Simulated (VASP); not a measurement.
# Sc4GeSe (I4/mmm) in VASP: a series of runs

Runs on Sc4GeSe. Level: PBE. Tasks: relaxation of cell and atoms, single point.

Everything below comes from runs of VASP 6.6.1. Logs are shortened: lines on timing, memory, paths and dates and some standing lists are left out, and cuts for length are marked.

**1. The cell of the first run**

Symmetry: I4/mmm, No. 139, tetragonal system. The conventional cell has a = 6.763 Å, b = 6.763 Å, c = 5.747 Å, α = 90.00°, β = 90.00°, γ = 90.00°. Sc (site symmetry m2m) has 1 Se at 2.24 Å and 1 Sc at 2.28 Å within 3.0 Å. Within 3.8 Å of Ge (site symmetry 4/mmm) lie 2 Se at 2.87 Å and 16 Sc at 3.57 to 3.64 Å. Se (site symmetry 4/mmm) has 4 Sc at 2.24 Å and 2 Ge at 2.87 Å within 3.0 Å.

The cell was generated, and may not be a known phase.

**2. Relaxation of cell and atoms, PBE**

INCAR

```
  PREC = Accurate
  ENCUT = 600
  EDIFF = 1E-6
  ISMEAR = 0
  SIGMA = 0.1
  LREAL = F
  LASPH = T
  NELM = 80
  ALGO = Normal
  ISIF = 3
  LWAVE = F
  LCHARG = F
  GGA = PE
  IBRION = 2
  NSW = 90
  EDIFFG = -0.04
```

KPOINTS

```
regular mesh
0
Gamma
  4 4 4
```

POSCAR

```
Sc4GeSe
1.0
   -3.3813124600      3.3813124600      2.8737334500
    3.3813124600     -3.3813124600      2.8737334500
    3.3813124600      3.3813124600     -2.8737334500
Sc Ge Se
4 1 1
Direct
    0.0000000000      0.3315103800      0.3315103800
    0.0000000000      0.6684896200      0.6684896200
    0.3315103800      0.0000000000      0.3315103800
    0.6684896200      0.0000000000      0.6684896200
    0.5000000000      0.5000000000      0.0000000000
    0.0000000000      0.0000000000      0.0000000000
```

Potentials or basis: VASP PAW PBE potentials, release 64 (Sc_sv, Ge_d, Se).

Command:

```bash
> cat potpaw_PBE.64/Sc_sv/POTCAR potpaw_PBE.64/Ge_d/POTCAR potpaw_PBE.64/Se/POTCAR > POTCAR
> mpirun -np 1 vasp_std > vasp.out
```

OUTCAR:

```text
PREC = Accurate
   ENCUT = 600
   EDIFF = 1E-6
   ISMEAR = 0
   LREAL = F
   LASPH = T
   NELM = 80
   ISIF = 3
   GGA = PE
   IBRION = 2
   NSW = 90
   EDIFFG = -0.04

 ion  position               nearest neighbor table
   1  0.000  0.332  0.332-   6 2.24   2 2.28   3 3.17   4 3.17   3 3.29   3 3.29   4 3.29   4 3.29

   2  0.000  0.668  0.668-   6 2.24   1 2.28   4 3.17   3 3.17   4 3.29   4 3.29   3 3.29   3 3.29

   3  0.332  0.000  0.332-   6 2.24   4 2.28   1 3.17   2 3.17   1 3.29   1 3.29   2 3.29   2 3.29

   4  0.668  0.000  0.668-   6 2.24   3 2.28   1 3.17   2 3.17   2 3.29   2 3.29   1 3.29   1 3.29

   5  0.500  0.500  0.000-
   6  0.000  0.000  0.000-   1 2.24   2 2.24   3 2.24   4 2.24

  LATTYP: Found a body centered tetragonal cell.
 ALAT       =     6.7626249200
 C/A-ratio  =     0.8498869844

  Lattice vectors:

 A1 = (  -3.3813124600,   3.3813124600,   2.8737334500)
 A2 = (   3.3813124600,  -3.3813124600,   2.8737334500)
 A3 = (   3.3813124600,   3.3813124600,  -2.8737334500)

Analysis of symmetry for initial positions (statically):
=====================================================================
 Subroutine PRICEL returns:
 Original cell was already a primitive cell.

 Routine SETGRP: Setting up the symmetry group for a
 body centered tetragonal supercell.

 Subroutine GETGRP returns: Found 16 space group operations
 (whereof 16 operations were pure point group operations)
 out of a pool of 16 trial point group operations.

The static configuration has the point symmetry D_4h.

Analysis of symmetry for dynamics (positions and initial velocities):
=====================================================================
 Subroutine PRICEL returns:
 Original cell was already a primitive cell.

 Routine SETGRP: Setting up the symmetry group for a
 body centered tetragonal supercell.

 Subroutine GETGRP returns: Found 16 space group operations
 (whereof 16 operations were pure point group operations)
 out of a pool of 16 trial point group operations.

The dynamic configuration has the point symmetry D_4h.

 Subroutine INISYM returns: Found 16 space group operations
 (whereof 16 operations are pure point group operations),
 and found     1 'primitive' translations

----------------------------------------------------------------------------------------

                                     Primitive cell

  volume of cell :     131.4247

  direct lattice vectors                    reciprocal lattice vectors
    -3.381312460  3.381312460  2.873733450     0.000000000  0.147871575  0.173989693
     3.381312460 -3.381312460  2.873733450     0.147871575  0.000000000  0.173989693
     3.381312460  3.381312460 -2.873733450     0.147871575  0.147871575  0.000000000

  length of vectors
     5.578968708  5.578968708  5.578968708     0.228338380  0.228338380  0.209121987

  position of ions in fractional coordinates (direct lattice)
     0.000000000  0.331510380  0.331510380
     0.000000000  0.668489620  0.668489620
     0.331510380  0.000000000  0.331510380
     0.668489620  0.000000000  0.668489620
     0.500000000  0.500000000  0.000000000
     0.000000000  0.000000000  0.000000000

  ion indices of the primitive-cell ions
   primitive index   ion index
                 1           1
                 2           2
                 3           3
                 4           4
                 5           5
                 6           6

----------------------------------------------------------------------------------------

 KPOINTS: regular mesh

Automatic generation of k-mesh.
 Grid dimensions read from file:
 generate k-points for:    4    4    4

 Generating k-lattice:

  Cartesian coordinates                     Fractional coordinates (reciprocal lattice)
     0.000000000  0.036967894  0.043497423     0.250000000  0.000000000 -0.000000000
     0.036967894  0.000000000  0.043497423     0.000000000  0.250000000 -0.000000000
     0.036967894  0.036967894  0.000000000     0.000000000  0.000000000  0.250000000

  Length of vectors
     0.057084595  0.057084595  0.052280497

  Shift w.r.t. Gamma in fractional coordinates (k-lattice)
     0.000000000  0.000000000  0.000000000

 Subroutine IBZKPT returns following result:
 ===========================================

 Found     13 irreducible k-points:

 Following reciprocal coordinates:
            Coordinates               Weight
  0.000000  0.000000  0.000000      1.000000
  0.250000  0.000000  0.000000      8.000000
  0.500000  0.000000  0.000000      4.000000
  0.250000  0.250000  0.000000      8.000000
  0.500000  0.250000  0.000000     16.000000
 -0.250000  0.250000  0.000000      4.000000
  0.500000  0.500000  0.000000      2.000000
  0.250000  0.250000  0.250000      2.000000
 -0.250000  0.250000  0.250000      4.000000
  0.500000  0.500000  0.250000      4.000000
 -0.250000  0.500000  0.250000      8.000000
 -0.250000 -0.250000  0.250000      2.000000
  0.500000  0.500000  0.500000      1.000000
   k-points           NKPTS =     13   k-points in BZ     NKDIM =     13   number of bands    NBANDS=     38
   number of dos      NEDOS =    301   number of ions     NIONS =      6
   total plane-waves  NPLWV = 110592
   dimension x,y,z NGX =    48 NGY =   48 NGZ =   48
   dimension x,y,z NGXF=    96 NGYF=   96 NGZF=   96
   ions per type =               4   1   1
   NGX,Y,Z   is equivalent  to a cutoff of  14.30, 14.30, 14.30 a.u.
   NGXF,Y,Z  is equivalent  to a cutoff of  28.61, 28.61, 28.61 a.u.
 SYSTEM =  unknown system
   PREC   = accura    normal or accurate (medium, high low for compatibility)
   ISTART =      0    job   : 0-new  1-cont  2-samecut
   ICHARG =      2    charge: 1-file 2-atom 10-const
   ISPIN  =      1    spin polarized calculation?
   LNONCOLLINEAR =      F non collinear calculations
   LSORBIT =      F    spin-orbit coupling
   LASPH  =      T    aspherical Exc in radial PAW
   ENCUT  =  600.0 eV  44.10 Ry    6.64 a.u.  11.14 11.14 11.14*2*pi/ulx,y,z
   NELM   =     80;   NELMIN=  2; NELMDL= -5     # of ELM steps
   EDIFF  = 0.1E-05   stopping-criterion for ELM
   LREAL  =      F    real-space projection
   EDIFFG = -.4E-01   stopping-criterion for IOM
   NSW    =     90    number of steps for IOM
   IBRION =      2    ionic relax: 0-MD 1-quasi-New 2-CG
   NFREE  =      1    steps in history (QN), initial steepest desc. (CG)
   ISIF   =      3    stress and relaxation
   ISYM   =      2    0-nonsym 1-usesym 2-fastsym
   POTIM  = 0.5000    time-step for ionic-motion
   TEBEG  =    0.0;   TEEND  =   0.0 temperature during run
   PSTRESS=    0.0 pullay stress
   NELECT =      64.0000    total number of electrons
   NUPDOWN=      -1.0000    fix difference up-down
   EMIN   =  10.00;   EMAX   =-10.00  energy-range for DOS
   EFERMI =   0.00;   METHOD = LEGACY
   ISMEAR =     0;   SIGMA  =   0.10  broadening in eV -4-tet -1-fermi 0-gaus
   EFERMI_NEDOS =   21; number of points for ismear=-14 and -15
   IALGO  =     38    algorithm
   IMIX   =      4    mixing-type and parameters
     AMIX     =   0.40;   BMIX     =  1.00
     AMIX_MAG =   1.60;   BMIX_MAG =  1.00
  volume/ion in A,a.u.               =      21.90       147.82
  Fermi-wavevector in a.u.,A,eV,Ry     =   1.287980  2.433929 22.570603  1.658893
  Thomas-Fermi vector in A             =   2.419962
   LORBIT       =      0    0 simple, 1 ext, 2 COOP (PROOUT), +10 PAW based schemes
   GGA     = PE    functional components
   LHFCALC =     F    Hartree Fock is set to
   AEXX    =    0.0000 exact exchange contribution
   IVDW    =     0    specifies the selected vdW correction
   LEPSILON=     F    determine dielectric tensor
   LRPA    =     F    only Hartree local field effects (RPA)
 conjugate gradient relaxation of ions
 non-spin polarized calculation
 Gauss-broadening in eV      SIGMA  =   0.10
  energy-cutoff  :      600.00
  volume of cell :      131.42
 maximum number of plane-waves:      4404
 NGX is ok and might be reduce to    48

--------------------------------------- Ionic step        1  -------------------------------------------

 number of electron      63.9999989 magnetization

 Free energy of the ion-electron system (eV)
  ---------------------------------------------------
  ext. energy  EPLUGINS =         0.00000000
  ---------------------------------------------------
  free energy    TOTEN  =       -29.18799726 eV

  energy without entropy =      -29.16900983  energy(sigma->0) =      -29.17850355

 E-fermi :   4.7342     XC(G=0): -10.1374

 val. band max:        4.7188000729   @ k =   0.5000   0.5000   0.0000
 cond. band min:       4.7378425484   @ k =  -0.2500  -0.2500   0.2500
 fundamental gap:      0.0190424755
 Fermi energy:         4.7341518712

 k-point     1 :       0.0000    0.0000    0.0000
  band No.  band energies     occupation
      1     -44.6731      2.00000
      2     -44.5990      2.00000
      3     -44.2242      2.00000
      4     -44.2242      2.00000
      5     -24.5509      2.00000
      6     -24.1908      2.00000
[... 30 lines left out ...]
     37       5.7913      0.00000
     38       6.4153      0.00000

 k-point     2 :       0.2500    0.0000    0.0000
  band No.  band energies     occupation
      1     -44.6625      2.00000
      2     -44.6102      2.00000
      3     -44.2243      2.00000
      4     -44.2236      2.00000
      5     -24.5002      2.00000
      6     -24.2450      2.00000
[... 774 lines left out ...]
 VOLUME and BASIS-vectors are now :
 -----------------------------------------------------------------------------
  energy-cutoff  :      600.00
  volume of cell :      168.66
      direct lattice vectors                 reciprocal lattice vectors
    -3.983737551  3.983737551  2.656878120     0.000000000  0.125510276  0.188190793
     3.983737551 -3.983737551  2.656878120     0.125510276  0.000000000  0.188190793
     3.983737551  3.983737551 -2.656878120     0.125510276  0.125510276  0.000000000

 POSITION                                       TOTAL-FORCE (eV/Angst)
 -----------------------------------------------------------------------------------
      2.54120      0.00000      0.00000         0.009260     -0.000000      0.000000
      5.42628      0.00000      0.00000        -0.009260     -0.000000     -0.000000
      0.00000      2.54120      0.00000         0.000000      0.009260      0.000000
      3.98374      1.44254      2.65688         0.000000     -0.009260     -0.000000
      0.00000      0.00000      2.65688        -0.000000      0.000000     -0.000000
      3.98374     -3.98374      2.65688         0.000000     -0.000000      0.000000
 -----------------------------------------------------------------------------------
    total drift:                               -0.000000     -0.000000      0.000000

  FREE ENERGIE OF THE ION-ELECTRON SYSTEM (eV)
  ---------------------------------------------------
  free  energy   TOTEN  =       -32.1191220172 eV

  energy  without entropy=      -32.0724238844  energy(sigma->0) =      -32.09577295

--------------------------------------- Ionic step        9  -------------------------------------------

 number of electron      63.9999989 magnetization

 Free energy of the ion-electron system (eV)
  ---------------------------------------------------
  ext. energy  EPLUGINS =         0.00000000
  ---------------------------------------------------
  free energy    TOTEN  =       -32.12227714 eV

  energy without entropy =      -32.07453316  energy(sigma->0) =      -32.09840515

 E-fermi :   3.1559     XC(G=0):  -9.1027

 val. band max:        3.1318588142   @ k =   0.5000   0.5000   0.2500
 cond. band min:       3.1782989450   @ k =  -0.2500   0.5000   0.2500
 fundamental gap:      0.0464401308
 Fermi energy:         3.1558861581

 k-point     1 :       0.0000    0.0000    0.0000
  band No.  band energies     occupation
      1     -46.8005      2.00000
      2     -46.7678      2.00000
      3     -46.7460      2.00000
      4     -46.7460      2.00000
      5     -25.5630      2.00000
      6     -25.5088      2.00000
[... 30 lines left out ...]
     37       4.2105      0.00000
     38       4.5011      0.00000

 k-point     2 :       0.2500    0.0000    0.0000
  band No.  band energies     occupation
      1     -46.7958      2.00000
      2     -46.7727      2.00000
      3     -46.7460      2.00000
      4     -46.7459      2.00000
      5     -25.5522      2.00000
      6     -25.5117      2.00000
[... 486 lines left out ...]
  FORCE on cell =-STRESS in cart. coord.  units (eV):
  Direction    XX          YY          ZZ          XY          YZ          ZX
  --------------------------------------------------------------------------------------
  -------------------------------------------------------------------------------------
  Total        0.0406991      0.0406991      0.0122503      0.0000000     -0.0000000      0.0000000
  in kB        0.3824352      0.3824352      0.1151116      0.0000000     -0.0000000      0.0000000
  external PRESSURE =       0.2933273 kB  Pullay stress =       0.0000000 kB

 VOLUME and BASIS-vectors are now :
 -----------------------------------------------------------------------------
  energy-cutoff  :      600.00
  volume of cell :      170.51
      direct lattice vectors                 reciprocal lattice vectors
    -3.997322803  3.997322803  2.667710524     0.000000000  0.125083718  0.187426632
     3.997322803 -3.997322803  2.667710524     0.125083718  0.000000000  0.187426632
     3.997322803  3.997322803 -2.667710524     0.125083718  0.125083718  0.000000000

 POSITION                                       TOTAL-FORCE (eV/Angst)
 -----------------------------------------------------------------------------------
      2.55164      0.00000      0.00000        -0.027661      0.000000      0.000000
      5.44300      0.00000      0.00000         0.027661      0.000000     -0.000000
      0.00000      2.55164      0.00000        -0.000000     -0.027661      0.000000
      0.00000      5.44300      0.00000        -0.000000      0.027661     -0.000000
      0.00000      0.00000      2.66771        -0.000000      0.000000      0.000000
     -0.00000      0.00000      0.00000        -0.000000      0.000000     -0.000000
 -----------------------------------------------------------------------------------
    total drift:                                0.000000      0.000000     -0.000000

  FREE ENERGIE OF THE ION-ELECTRON SYSTEM (eV)
  ---------------------------------------------------
  free  energy   TOTEN  =       -32.1222771447 eV

  energy  without entropy=      -32.0745331571  energy(sigma->0) =      -32.09840515

 reached required accuracy - stopping structural energy minimisation
```

It took 10 min on 1 thread of Intel Xeon 8259CL, shared host; peak memory 0.38 GiB.

What came out:

- Free energy: -32.1223 eV
- Relaxed volume: 28.42 Å³/atom
- Relaxed cell: a = 6.251 Å, b = 6.251 Å, c = 6.251 Å, α = 100.49°, β = 100.49°, γ = 129.47°
- Space group after relaxing (to 0.1 Å): I4/mmm (No. 139)
- Energy gained by relaxing: 489.0 meV/atom
- Ionic steps: 9
- Pressure after relaxing: 0.0 GPa
- Largest force after relaxing: 0.028 eV/Å
- Band gap on the k mesh: zero (bands 32 and 33 overlap by 0.40 eV)

Forces in eV/Å, atoms in the order of the input:
```
Sc  -0.028  0.000  0.000
Sc   0.028  0.000  0.000
Sc   0.000 -0.028  0.000
Sc   0.000  0.028  0.000
Ge   0.000  0.000  0.000
Se   0.000  0.000  0.000
```

The path:
```
step  energy change (eV)  largest force (eV/Å)  pressure (GPa)  volume (Å³)
   1              0.0000                1.7696           16.89       131.42
   2             -1.8024                2.2690           -2.72       179.06
   3             -2.0328                1.7113            0.48       161.74
   4             -2.0329                1.8256           -0.12       164.09
   5             -2.6361                1.0597           -0.60       169.53
   6             -2.8952                0.3257           -1.14       174.40
   7             -2.9105                0.1192           -1.33       175.78
   8             -2.9311                0.0093            0.54       168.66
   9             -2.9343                0.0277            0.03       170.51
```

Final structure:
```yaml
crystal:
  lattice:
    - [-3.99732, 3.99732, 2.66771]
    - [3.99732, -3.99732, 2.66771]
    - [3.99732, 3.99732, -2.66771]
  atoms:
    - { symbol: Sc, position: [0.00000, 0.31917, 0.31917] }
    - { symbol: Sc, position: [0.00000, 0.68083, 0.68083] }
    - { symbol: Sc, position: [0.31917, 0.00000, 0.31917] }
    - { symbol: Sc, position: [0.68083, 0.00000, 0.68083] }
    - { symbol: Ge, position: [0.50000, 0.50000, 0.00000] }
    - { symbol: Se, position: [0.00000, 0.00000, 0.00000] }
```

Levels at points of the mesh, in eV from the Fermi level:
```tsv
k point	band 30	band 31	band 32	band 33	band 34	band 35
(0.00, 0.00, 0.00)	-0.51	-0.45	0.03	0.06	0.29	0.29
(0.50, 0.00, 0.00)	-0.79	-0.39	-0.19	-0.04	0.33	0.49
(0.50, 0.50, 0.00)	-0.61	-0.41	-0.31	-0.27	0.33	0.58
(0.50, 0.50, 0.50)	-0.47	0.05	0.13	0.51	0.51	0.69
```

Caveat: the volume moved by over 15 % at a fixed basis, so the end points are rough.

[end of part 1 of 2]

The gap in the log of VASP goes by the Fermi energy; the results here count the filled bands.